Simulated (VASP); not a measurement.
# B (Pm-3m) in VASP: a series of runs, part 2 of 2

VASP 6.6.1. Earlier steps stand in the parts before.

## Step 4: Single point, PBE

Contents of INCAR:

```
PREC = Accurate ; ENCUT = 520
EDIFF = 1E-6 ; ISMEAR = -1
SIGMA = 0.05 ; LREAL = F
LASPH = T ; NELM = 60
ALGO = Normal ; ISIF = 2
LWAVE = F ; LCHARG = F
GGA = PE ; NBANDS = 8
```

Contents of KPOINTS:

```
Automatic mesh
0
Gamma
  14 14 14
```

Contents of POSCAR:

```
B
1.0
    1.8855081809      0.0000000000      0.0000000000
    0.0000000000      1.8855081809      0.0000000000
    0.0000000000      0.0000000000      1.8855081809
B
1
Direct
    0.0000000000      0.0000000000      0.0000000000
```

Potentials or basis: VASP PAW PBE potentials, release 64 (B).

Started as:

```sh
> cat potpaw_PBE.64/B/POTCAR > POTCAR
> mpirun -np 1 vasp_std > vasp.out
```

OUTCAR:

```text
PREC = Accurate
   ENCUT = 520
   EDIFF = 1E-6
   ISMEAR = -1
   LREAL = F
   LASPH = T
   NELM = 60
   ISIF = 2
   GGA = PE

 ion  position               nearest neighbor table
   1  0.000  0.000  0.000-

  LATTYP: Found a simple cubic cell.
 ALAT       =     1.8855081809

  Lattice vectors:

 A1 = (   1.8855081809,   0.0000000000,   0.0000000000)
 A2 = (   0.0000000000,   1.8855081809,   0.0000000000)
 A3 = (   0.0000000000,   0.0000000000,   1.8855081809)

Analysis of symmetry for initial positions (statically):
=====================================================================
 Subroutine PRICEL returns:
 Original cell was already a primitive cell.

 Routine SETGRP: Setting up the symmetry group for a
 simple cubic supercell.

 Subroutine GETGRP returns: Found 48 space group operations
 (whereof 48 operations were pure point group operations)
 out of a pool of 48 trial point group operations.

The static configuration has the point symmetry O_h .

Analysis of symmetry for dynamics (positions and initial velocities):
=====================================================================
 Subroutine PRICEL returns:
 Original cell was already a primitive cell.

 Routine SETGRP: Setting up the symmetry group for a
 simple cubic supercell.

 Subroutine GETGRP returns: Found 48 space group operations
 (whereof 48 operations were pure point group operations)
 out of a pool of 48 trial point group operations.

The dynamic configuration has the point symmetry O_h .

 Subroutine INISYM returns: Found 48 space group operations
 (whereof 48 operations are pure point group operations),
 and found     1 'primitive' translations

----------------------------------------------------------------------------------------

                                     Primitive cell

  volume of cell :       6.7032

[... 100 lines left out ...]
   EFERMI =   0.00;   METHOD = LEGACY
   ISMEAR =    -1;   SIGMA  =   0.05  broadening in eV -4-tet -1-fermi 0-gaus
   EFERMI_NEDOS =   21; number of points for ismear=-14 and -15
   IALGO  =     38    algorithm
   IMIX   =      4    mixing-type and parameters
     AMIX     =   0.40;   BMIX     =  1.00
     AMIX_MAG =   1.60;   BMIX_MAG =  1.00
  volume/ion in A,a.u.               =       6.70        45.24
  Fermi-wavevector in a.u.,A,eV,Ry     =   1.252238  2.366386 21.335291  1.568100
  Thomas-Fermi vector in A             =   2.386148
   LORBIT       =      0    0 simple, 1 ext, 2 COOP (PROOUT), +10 PAW based schemes
   GGA     = PE    functional components
   LHFCALC =     F    Hartree Fock is set to
   AEXX    =    0.0000 exact exchange contribution
   IVDW    =     0    specifies the selected vdW correction
   LEPSILON=     F    determine dielectric tensor
   LRPA    =     F    only Hartree local field effects (RPA)
 non-spin polarized calculation
  energy-cutoff  :      520.00
  volume of cell :        6.70
 maximum number of plane-waves:       192
   NGX =  7   NGY =  7   NGZ =  7

 number of electron       3.0000000 magnetization

 Free energy of the ion-electron system (eV)
  ---------------------------------------------------
  ext. energy  EPLUGINS =         0.00000000
  ---------------------------------------------------
  free energy    TOTEN  =        -5.60217763 eV

  energy without entropy =       -5.59749901  energy(sigma->0) =       -5.59983832

 E-fermi :   6.9771     XC(G=0): -12.3790

 val. band max:        6.9128112109   @ k =   0.4286   0.2857   0.2857
 cond. band min:       7.0077907720   @ k =   0.3571   0.2143   0.1429
 fundamental gap:      0.0949795611
 Fermi energy:         6.9770697710

 k-point     1 :       0.0000    0.0000    0.0000
  band No.  band energies     occupation
      1      -8.7572      2.00000
      2      20.6208      0.00000
      3      20.6208      0.00000
      4      20.6208      0.00000
      5      31.0543      0.00000
      6      31.0543      0.00000
      7      40.1182      0.00000
      8      60.3221      0.00000
[... 243 lines left out ...]
 k-point    24 :       0.3571    0.2143    0.0000
  band No.  band energies     occupation
      1      -2.9169      2.00000
      2       6.4283      1.99997
      3      16.9614      0.00000
      4      24.6520      0.00000
      5      29.1768      0.00000
      6      41.2643      0.00000
      7      47.4655      0.00000
      8      47.5587      0.00000

 [... further k-points ...]
[... 5 lines left out ...]
  --------------------------------------------------------------------------------------
  -------------------------------------------------------------------------------------
  Total        0.0121263      0.0121263      0.0121263     -0.0000000     -0.0000000      0.0000000
  in kB        2.8983623      2.8983623      2.8983623     -0.0000000     -0.0000000      0.0000000
  external PRESSURE =       2.8983623 kB  Pullay stress =       0.0000000 kB

 VOLUME and BASIS-vectors are now :
 -----------------------------------------------------------------------------
  energy-cutoff  :      520.00
  volume of cell :        6.70
      direct lattice vectors                 reciprocal lattice vectors
     1.885508181  0.000000000  0.000000000     0.530360998  0.000000000  0.000000000
     0.000000000  1.885508181  0.000000000     0.000000000  0.530360998  0.000000000
     0.000000000  0.000000000  1.885508181     0.000000000  0.000000000  0.530360998

 POSITION                                       TOTAL-FORCE (eV/Angst)
 -----------------------------------------------------------------------------------
      0.00000      0.00000      0.00000         0.000000      0.000000      0.000000
 -----------------------------------------------------------------------------------
    total drift:                                0.000000      0.000000     -0.000000

  FREE ENERGIE OF THE ION-ELECTRON SYSTEM (eV)
  ---------------------------------------------------
  free  energy   TOTEN  =        -5.6021776297 eV

  energy  without entropy=       -5.5974990089  energy(sigma->0) =       -5.59983832
```

Wall time 2.3 s (1 thread of Intel Xeon Platinum 8559C (Emerald Rapids), shared host); peak memory 0.1 GiB.

Results:

| Item | Value |
| --- | --- |
| Free energy | -5.6022 eV |
| Pressure | 0.3 GPa |

Levels at points of the mesh, in eV from the Fermi level:
| k point | band 1 | band 2 | band 3 | band 4 | band 5 | band 6 |
| --- | --- | --- | --- | --- | --- | --- |
| (0.00, 0.00, 0.00) | -15.73 | 13.64 | 13.64 | 13.64 | 24.08 | 24.08 |
| (0.50, 0.00, 0.00) | -8.19 | -6.18 | 17.51 | 17.51 | 30.00 | 31.37 |
| (0.50, 0.50, 0.00) | -1.91 | -1.91 | 4.33 | 8.21 | 20.66 | 40.34 |
| (0.50, 0.50, 0.50) | 3.45 | 3.45 | 3.45 | 16.62 | 16.62 | 16.62 |

## Step 5: The runs side by side

| k mesh | gap on the mesh (eV) | pressure (GPa) |
| --- | --- | --- |
| 5 × 5 × 5 | none | 3.5 |
| 9 × 9 × 9 | none | 1.4 |
| 14 × 14 × 14 | none | 0.3 |

Alike in all rows: task single point; level PBE; potentials or basis VASP PAW PBE potentials, release 64 (B); no spin polarisation; cell as given; cutoff (eV) 520; smearing fermi-dirac 0.05 eV.

Caveats: some runs use coarse meshes.

Total energies depend on the potentials used, so only differences within one code and one set of settings carry meaning.
